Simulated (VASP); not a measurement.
# ZnW14 (a cell with a defect) in VASP: notebook

The runs below take ZnW14 (a cell with a defect) through single point, with PBE, LDA.

Program: VASP 6.6.1. These are calculated values, not measurements. Logs are shortened: lines on timing, memory, paths and dates and some standing lists are left out, and cuts for length are marked.

### Step 1. The cell of the first run

The cell holds a defect, 15 atoms: a = 6.368 Å, b = 6.368 Å, c = 6.368 Å, α = 90.00°, β = 90.00°, γ = 90.00°.

### Step 2. Single point, PBE

Contents of INCAR:

```
PREC = Accurate
ENCUT = 400
EDIFF = 1E-6
ISMEAR = 1
SIGMA = 0.1
LREAL = False
LASPH = True
NELM = 120
ALGO = Normal
ISIF = 2
LWAVE = False
LCHARG = False
GGA = PE
NBANDS = 117
GGA_COMPAT = False
```

Contents of KPOINTS:

```
regular mesh
0
Gamma
  3 3 3
```

Contents of POSCAR:

```
ZnW14
1.0
    6.3684112200      0.0000000000      0.0000000000
    0.0000000000      6.3684112200      0.0000000000
    0.0000000000      0.0000000000      6.3684112200
W Zn
14 1
Direct
   -0.0012813243     -0.0013651757     -0.0003768601
    0.0018549367      0.0017169117      0.4965202294
    0.2426928706      0.2426402672      0.7551147113
    0.0016886472      0.4953387731      0.0028487482
    0.2425394571      0.7542066355      0.2435974918
   -0.0009317866      0.4981914469      0.4995705978
    0.2492174178      0.7438946444      0.7451612084
    0.4953747318      0.0016517464      0.0027477811
    0.7541947016      0.2424232586      0.2436571613
    0.4983136124     -0.0010347950      0.4994470191
    0.7439887024      0.2491992029      0.7452516548
    0.4983539678      0.4982630503      0.0005824059
    0.7441499671      0.7439909008      0.2504254114
    0.7478987828      0.7477810141      0.7490719169
    0.4724803245      0.4724107624      0.4733672019
```

Potentials or basis: VASP PAW PBE potentials, release 64 (W_sv, Zn).

On the command line:

```sh
cat potpaw_PBE.64/W_sv/POTCAR potpaw_PBE.64/Zn/POTCAR > POTCAR
mpirun -np 1 vasp_std > vasp.out
```

OUTCAR:

```text
PREC = Accurate
   ENCUT = 400
   EDIFF = 1E-6
   ISMEAR = 1
   LREAL = False
   LASPH = True
   NELM = 120
   ISIF = 2
   GGA = PE

 ion  position               nearest neighbor table
   1  0.999  0.999  1.000-   5 2.69   9 2.69   3 2.69  14 2.77  11 2.79   7 2.79  13 2.79   8 3.16
                             4 3.16   2 3.16   2 3.20   4 3.21   8 3.21
   2  0.002  0.002  0.497-   3 2.72   5 2.73   9 2.73   7 2.77  11 2.77  14 2.80  13 2.80  10 3.16
                             6 3.16   1 3.16   1 3.20   6 3.21  10 3.21
   3  0.243  0.243  0.755-   1 2.69   2 2.72   8 2.73   4 2.73  15 2.74   6 2.78  10 2.78  12 2.78
                            11 3.18   7 3.18   7 3.19  11 3.19
   4  0.002  0.495  0.003-   5 2.72   9 2.73   3 2.73  13 2.77   7 2.77  14 2.79  11 2.80  12 3.16
                             1 3.16   6 3.16   6 3.21   1 3.21  12 3.21
   5  0.243  0.754  0.244-   1 2.69   4 2.72   2 2.73   8 2.73  15 2.74  12 2.78   6 2.78  10 2.78
                            13 3.17   7 3.18   7 3.20  13 3.20
   6  0.999  0.498  0.500-   7 2.73  11 2.76  13 2.76  14 2.76   3 2.78   5 2.78   9 2.78  15 3.02
                             2 3.16   4 3.16   4 3.21   2 3.21
   7  0.249  0.744  0.745-   6 2.73  10 2.76  12 2.76   4 2.77   2 2.77   1 2.79   8 2.80  15 2.83
                             5 3.18  14 3.18   3 3.18  14 3.19   3 3.19   5 3.20
   8  0.495  0.002  0.003-   9 2.72   5 2.73   3 2.73  11 2.77  13 2.77  14 2.79   7 2.80  12 3.16
                             1 3.16  10 3.16  10 3.21   1 3.21  12 3.21
   9  0.754  0.242  0.244-   1 2.69   8 2.72   4 2.73   2 2.73  15 2.74  12 2.78  10 2.78   6 2.78
                            11 3.18  13 3.18  13 3.20  11 3.20
  10  0.498  0.999  0.499-  11 2.73  13 2.76   7 2.76  14 2.76   3 2.78   9 2.78   5 2.78  15 3.02
                             2 3.16   8 3.16   8 3.21   2 3.21
  11  0.744  0.249  0.745-  10 2.73   6 2.76  12 2.76   8 2.77   2 2.77   1 2.79   4 2.80  15 2.83
                             9 3.18  14 3.18   3 3.18   3 3.19  14 3.19   9 3.20
  12  0.498  0.498  0.001-  13 2.73  11 2.76   7 2.76  14 2.76   9 2.78   5 2.78   3 2.78  15 3.02
                             8 3.16   4 3.16   4 3.21   8 3.21
  13  0.744  0.744  0.250-  12 2.73  10 2.76   6 2.76   4 2.77   8 2.77   1 2.79   2 2.80  15 2.83
                             5 3.17   9 3.18  14 3.18  14 3.19   9 3.20   5 3.20
  14  0.748  0.748  0.749-   6 2.76  10 2.76  12 2.76   1 2.77   4 2.79   8 2.79   2 2.80  15 3.04
                            11 3.18  13 3.18   7 3.18   7 3.19  13 3.19  11 3.19
  15  0.472  0.472  0.473-   3 2.74   9 2.74   5 2.74  13 2.83   7 2.83  11 2.83  12 3.02   6 3.02
                            10 3.02  14 3.04

  LATTYP: Found a simple cubic cell.
 ALAT       =     6.3684112200

  Lattice vectors:

 A1 = (   6.3684112200,   0.0000000000,   0.0000000000)
 A2 = (   0.0000000000,   6.3684112200,   0.0000000000)
 A3 = (   0.0000000000,   0.0000000000,   6.3684112200)

Analysis of symmetry for initial positions (statically):
=====================================================================
 Subroutine PRICEL returns:
 Original cell was already a primitive cell.

 Routine SETGRP: Setting up the symmetry group for a
 simple cubic supercell.

 Subroutine GETGRP returns: Found  1 space group operations
 (whereof  1 operations were pure point group operations)
 out of a pool of 48 trial point group operations.

The static configuration has the point symmetry C_1 .

Analysis of symmetry for dynamics (positions and initial velocities):
=====================================================================
 Subroutine PRICEL returns:
 Original cell was already a primitive cell.

 Routine SETGRP: Setting up the symmetry group for a
 simple cubic supercell.

 Subroutine GETGRP returns: Found  1 space group operations
 (whereof  1 operations were pure point group operations)
 out of a pool of 48 trial point group operations.

The dynamic configuration has the point symmetry C_1 .

 Subroutine INISYM returns: Found  1 space group operations
 (whereof  1 operations are pure point group operations),
 and found     1 'primitive' translations

----------------------------------------------------------------------------------------

                                     Primitive cell

  volume of cell :     258.2815

  direct lattice vectors                    reciprocal lattice vectors
     6.368411220  0.000000000  0.000000000     0.157025036  0.000000000  0.000000000
     0.000000000  6.368411220  0.000000000     0.000000000  0.157025036  0.000000000
     0.000000000  0.000000000  6.368411220     0.000000000  0.000000000  0.157025036

  length of vectors
     6.368411220  6.368411220  6.368411220     0.157025036  0.157025036  0.157025036

  position of ions in fractional coordinates (direct lattice)
     0.998718676  0.998634824  0.999623140
     0.001854937  0.001716912  0.496520229
     0.242692871  0.242640267  0.755114711
     0.001688647  0.495338773  0.002848748
     0.242539457  0.754206635  0.243597492
     0.999068213  0.498191447  0.499570598
     0.249217418  0.743894644  0.745161208
     0.495374732  0.001651746  0.002747781
     0.754194702  0.242423259  0.243657161
     0.498313612  0.998965205  0.499447019
     0.743988702  0.249199203  0.745251655
     0.498353968  0.498263050  0.000582406
     0.744149967  0.743990901  0.250425411
     0.747898783  0.747781014  0.749071917
     0.472480324  0.472410762  0.473367202

  ion indices of the primitive-cell ions
   primitive index   ion index
                 1           1
                 2           2
                 3           3
                 4           4
                 5           5
                 6           6
                 7           7
                 8           8
                 9           9
                10          10
                11          11
                12          12
                13          13
                14          14
                15          15

----------------------------------------------------------------------------------------

 KPOINTS: regular mesh

Automatic generation of k-mesh.
 Grid dimensions read from file:
 generate k-points for:    3    3    3

 Generating k-lattice:

  Cartesian coordinates                     Fractional coordinates (reciprocal lattice)
     0.052341679  0.000000000  0.000000000     0.333333333  0.000000000  0.000000000
     0.000000000  0.052341679  0.000000000     0.000000000  0.333333333  0.000000000
     0.000000000  0.000000000  0.052341679     0.000000000  0.000000000  0.333333333

  Length of vectors
     0.052341679  0.052341679  0.052341679

  Shift w.r.t. Gamma in fractional coordinates (k-lattice)
     0.000000000  0.000000000  0.000000000

 Subroutine IBZKPT returns following result:
 ===========================================

 Found     14 irreducible k-points:

 Following reciprocal coordinates:
            Coordinates               Weight
  0.000000  0.000000  0.000000      1.000000
  0.333333  0.000000  0.000000      2.000000
  0.000000  0.333333  0.000000      2.000000
  0.000000  0.000000  0.333333      2.000000
  0.333333  0.333333  0.000000      2.000000
  0.000000  0.333333  0.333333      2.000000
  0.333333  0.000000  0.333333      2.000000
 -0.333333  0.333333  0.000000      2.000000
 -0.333333  0.000000  0.333333      2.000000
  0.000000 -0.333333  0.333333      2.000000
  0.333333  0.333333  0.333333      2.000000
 -0.333333  0.333333  0.333333      2.000000
 -0.333333 -0.333333  0.333333      2.000000
  0.333333 -0.333333  0.333333      2.000000
   k-points           NKPTS =     14   k-points in BZ     NKDIM =     14   number of bands    NBANDS=    117
   number of dos      NEDOS =    301   number of ions     NIONS =     15
   total plane-waves  NPLWV =  74088
   dimension x,y,z NGX =    42 NGY =   42 NGZ =   42
   dimension x,y,z NGXF=    84 NGYF=   84 NGZF=   84
   ions per type =              14   1
   NGX,Y,Z   is equivalent  to a cutoff of  10.96, 10.96, 10.96 a.u.
   NGXF,Y,Z  is equivalent  to a cutoff of  21.93, 21.93, 21.93 a.u.
 SYSTEM =  unknown system
   PREC   = accura    normal or accurate (medium, high low for compatibility)
   ISTART =      0    job   : 0-new  1-cont  2-samecut
   ICHARG =      2    charge: 1-file 2-atom 10-const
   ISPIN  =      1    spin polarized calculation?
   LNONCOLLINEAR =      F non collinear calculations
   LSORBIT =      F    spin-orbit coupling
   LASPH  =      T    aspherical Exc in radial PAW
   ENCUT  =  400.0 eV  29.40 Ry    5.42 a.u.  10.39 10.39 10.39*2*pi/ulx,y,z
   NELM   =    120;   NELMIN=  2; NELMDL= -5     # of ELM steps
   EDIFF  = 0.1E-05   stopping-criterion for ELM
   LREAL  =      F    real-space projection
   EDIFFG = 0.1E-04   stopping-criterion for IOM
   NSW    =      0    number of steps for IOM
   IBRION =     -1    ionic relax: 0-MD 1-quasi-New 2-CG
   NFREE  =      0    steps in history (QN), initial steepest desc. (CG)
   ISIF   =      2    stress and relaxation
   ISYM   =      2    0-nonsym 1-usesym 2-fastsym
   POTIM  = 0.5000    time-step for ionic-motion
   TEBEG  =    0.0;   TEEND  =   0.0 temperature during run
   PSTRESS=    0.0 pullay stress
   NELECT =     208.0000    total number of electrons
   NUPDOWN=      -1.0000    fix difference up-down
   EMIN   =  10.00;   EMAX   =-10.00  energy-range for DOS
   EFERMI =   0.00;   METHOD = LEGACY
   ISMEAR =     1;   SIGMA  =   0.10  broadening in eV -4-tet -1-fermi 0-gaus
   EFERMI_NEDOS =   21; number of points for ismear=-14 and -15
   IALGO  =     38    algorithm
   IMIX   =      4    mixing-type and parameters
     AMIX     =   0.40;   BMIX     =  1.00
     AMIX_MAG =   1.60;   BMIX_MAG =  1.00
  volume/ion in A,a.u.               =      17.22       116.20
  Fermi-wavevector in a.u.,A,eV,Ry     =   1.523111  2.878262 31.563702  2.319867
  Thomas-Fermi vector in A             =   2.631599
   LORBIT       =      0    0 simple, 1 ext, 2 COOP (PROOUT), +10 PAW based schemes
   GGA     = PE    functional components
   LHFCALC =     F    Hartree Fock is set to
   AEXX    =    0.0000 exact exchange contribution
   IVDW    =     0    specifies the selected vdW correction
   LEPSILON=     F    determine dielectric tensor
   LRPA    =     F    only Hartree local field effects (RPA)
 non-spin polarized calculation
 Methfessel and Paxton  Order N= 1 SIGMA  =   0.10
  energy-cutoff  :      400.00
  volume of cell :      258.28
 maximum number of plane-waves:      4701
 NGX is ok and might be reduce to    42
   NGX = 21   NGY = 21   NGZ = 21

 number of electron     208.0000010 magnetization

 Free energy of the ion-electron system (eV)
  ---------------------------------------------------
  ext. energy  EPLUGINS =         0.00000000
  ---------------------------------------------------
  free energy    TOTEN  =      -178.00632806 eV

  energy without entropy =     -177.99367960  energy(sigma->0) =     -178.00211191

 E-fermi :   9.3516     XC(G=0): -12.9562

 val. band max:        9.3448639329   @ k =   0.0000   0.0000   0.3333
 cond. band min:       9.3640874174   @ k =   0.0000   0.3333   0.3333
 fundamental gap:      0.0192234844
 Fermi energy:         9.3516105120

 k-point     1 :       0.0000    0.0000    0.0000
  band No.  band energies     occupation
      1     -64.5506      2.00000
      2     -64.5040      2.00000
      3     -64.5038      2.00000
      4     -64.4504      2.00000
      5     -64.4504      2.00000
      6     -64.4429      2.00000
[... 108 lines left out ...]
    115      10.7715     -0.00000
    116      11.5965      0.00000
[... 1545 lines left out ...]
    115      11.7060      0.00000
    116      11.7330      0.00000
 [bands above 116 left out]

------------------------ aborting loop because EDIFF is reached ----------------------------------------

  FORCE on cell =-STRESS in cart. coord.  units (eV):
  Direction    XX          YY          ZZ          XY          YZ          ZX
  --------------------------------------------------------------------------------------
  -------------------------------------------------------------------------------------
  Total      -11.1038992    -11.1073869    -11.0986699      0.0101189      0.0304142      0.0334223
  in kB      -68.8799456    -68.9015807    -68.8475070      0.0627696      0.1886658      0.2073259
  external PRESSURE =     -68.8763445 kB  Pullay stress =       0.0000000 kB

 VOLUME and BASIS-vectors are now :
 -----------------------------------------------------------------------------
  energy-cutoff  :      400.00
  volume of cell :      258.28
      direct lattice vectors                 reciprocal lattice vectors
     6.368411220  0.000000000  0.000000000     0.157025036  0.000000000  0.000000000
     0.000000000  6.368411220  0.000000000     0.000000000  0.157025036  0.000000000
     0.000000000  0.000000000  6.368411220     0.000000000  0.000000000  0.157025036

 POSITION                                       TOTAL-FORCE (eV/Angst)
 -----------------------------------------------------------------------------------
      6.36025      6.35972      6.36601        -0.000234      0.002451      0.007320
      0.01181      0.01093      3.16204        -0.003652      0.001836     -0.020092
      1.54557      1.54523      4.80888        -0.000165     -0.001503      0.006854
      0.01075      3.15452      0.01814         0.008582     -0.019982      0.005091
      1.54459      4.80310      1.55133         0.010317     -0.006921      0.009687
      6.36248      3.17269      3.18147         0.006474     -0.006323     -0.018219
      1.58712      4.73743      4.74549         0.018678      0.005332      0.002022
      3.15475      0.01052      0.01750        -0.015736      0.005044      0.008270
      4.80302      1.54385      1.55171        -0.000713      0.010909      0.006957
      3.17347      6.36182      3.18068        -0.006068      0.008002     -0.008347
      4.73803      1.58700      4.74607         0.003415      0.010877     -0.003939
      3.17372      3.17314      0.00371        -0.015630     -0.013443     -0.009849
      4.73905      4.73804      1.59481        -0.003633      0.001166      0.014186
      4.76293      4.76218      4.77040         0.000674      0.004477      0.000554
      3.00895      3.00851      3.01460        -0.002311     -0.001921     -0.000495
 -----------------------------------------------------------------------------------
    total drift:                                0.000353      0.000332      0.000482

  FREE ENERGIE OF THE ION-ELECTRON SYSTEM (eV)
  ---------------------------------------------------
  free  energy   TOTEN  =      -178.0063280645 eV

  energy  without entropy=     -177.9936796019  energy(sigma->0) =     -178.00211191
```

Wall time 13 min (1 thread of Intel Xeon 8259CL, shared host); peak memory 0.38 GiB.

What came out:

- Free energy: -178.0063 eV
- Pressure: -6.9 GPa
- Largest force: 0.023 eV/Å
- Band gap on the k mesh: zero (bands 104 and 105 overlap by 0.77 eV)

Forces in eV/Å, atoms in the order of the input:
```
W    0.000  0.002  0.007
W   -0.004  0.002 -0.020
W    0.000 -0.002  0.007
W    0.009 -0.020  0.005
W    0.010 -0.007  0.010
W    0.006 -0.006 -0.018
W    0.019  0.005  0.002
W   -0.016  0.005  0.008
W   -0.001  0.011  0.007
W   -0.006  0.008 -0.008
W    0.003  0.011 -0.004
W   -0.016 -0.013 -0.010
W   -0.004  0.001  0.014
W    0.001  0.004  0.001
Zn  -0.002 -0.002  0.000
```

Levels at points of the mesh, in eV from the Fermi level:
| k point | band 100 | band 101 | band 102 | band 103 | band 104 | band 105 | band 106 | band 107 | band 108 | band 109 |
| --- | --- | --- | --- | --- | --- | --- | --- | --- | --- | --- |
| (0.00, 0.00, 0.00) | -0.20 | -0.01 | -0.01 | 0.05 | 0.68 | 0.71 | 0.71 | 1.06 | 1.06 | 1.11 |

Caveat: spin-orbit coupling is left out, which moves the levels of the heavy elements.

### Step 3. Single point, LDA

Contents of INCAR:

```
SYSTEM = ZnW14
PREC = Accurate ; ENCUT = 400
EDIFF = 1E-6 ; ISMEAR = 1
SIGMA = 0.1 ; LREAL = .FALSE.
LASPH = .TRUE. ; NELM = 120
ALGO = Normal ; ISIF = 2
LWAVE = .FALSE. ; LCHARG = .TRUE.
LELF = .TRUE. ; LVHAR = .TRUE.
NBANDS = 117 ; GGA_COMPAT = .FALSE.
```

Contents of KPOINTS:

```
regular mesh
0
G
  3 3 3
  0 0 0
```

Contents of POSCAR:

```
ZnW14
1.0
    6.3684112200      0.0000000000      0.0000000000
    0.0000000000      6.3684112200      0.0000000000
    0.0000000000      0.0000000000      6.3684112200
W Zn
14 1
Direct
   -0.0023906800     -0.0024702900     -0.0011227600
    0.0016485500      0.0015674300      0.4975250800
    0.2474554300      0.2473588900      0.7477077200
    0.0016479400      0.4961564000      0.0029301600
    0.2474498800      0.7462955800      0.2487529100
   -0.0082190900      0.5031284600      0.5044351600
    0.2505445100      0.7439910400      0.7453419900
    0.4962373700      0.0015547300      0.0029286300
    0.7464183300      0.2473500200      0.2487253900
    0.5031606900     -0.0082374400      0.5044221700
    0.7440504800      0.2504741200      0.7453237900
    0.5031675000      0.5030970500     -0.0069160100
    0.7440644600      0.7440129700      0.2518080800
    0.7470037700      0.7469436600      0.7482977600
    0.2734380500      0.2733992500      0.2747759600
```

Potentials or basis: VASP PAW LDA potentials, release 64 (W_sv, Zn).

On the command line:

```sh
cat potpaw_LDA.64/W_sv/POTCAR potpaw_LDA.64/Zn/POTCAR > POTCAR
mpirun -np 1 vasp_std > vasp.out
```

It took 10 min on 1 thread of Intel Xeon 8259CL, shared host; peak memory 0.33 GiB.

Results (log left out):

- Free energy: -193.9031 eV
- Pressure: -18.3 GPa
- Largest force: 0.258 eV/Å
- Band gap on the k mesh: zero (bands 104 and 105 overlap by 0.82 eV)

Forces on the atoms (eV/Å):
```
W   -0.086 -0.087 -0.086
W   -0.046 -0.045  0.042
W   -0.128 -0.127  0.096
W   -0.046  0.043 -0.046
W   -0.127  0.099 -0.129
W   -0.049  0.060  0.063
W   -0.104  0.101  0.101
W    0.043 -0.045 -0.046
W    0.097 -0.126 -0.128
W    0.062 -0.052  0.063
W    0.101 -0.104  0.101
W    0.061  0.061 -0.050
W    0.100  0.099 -0.103
W    0.149  0.149  0.148
Zn  -0.027 -0.027 -0.027
```

Stress tensor (GPa, compression positive):
```
-18.33  -0.10  -0.10
 -0.10 -18.33  -0.10
 -0.10  -0.10 -18.33
```

Levels at points of the mesh, in eV from the Fermi level:
| k point | band 100 | band 101 | band 102 | band 103 | band 104 | band 105 | band 106 | band 107 | band 108 | band 109 |
| --- | --- | --- | --- | --- | --- | --- | --- | --- | --- | --- |
| (0.00, 0.00, 0.00) | -0.20 | -0.01 | -0.01 | 0.05 | 0.72 | 0.83 | 0.83 | 1.05 | 1.05 | 1.15 |

Caveat: spin-orbit coupling is left out, which moves the levels of the heavy elements.
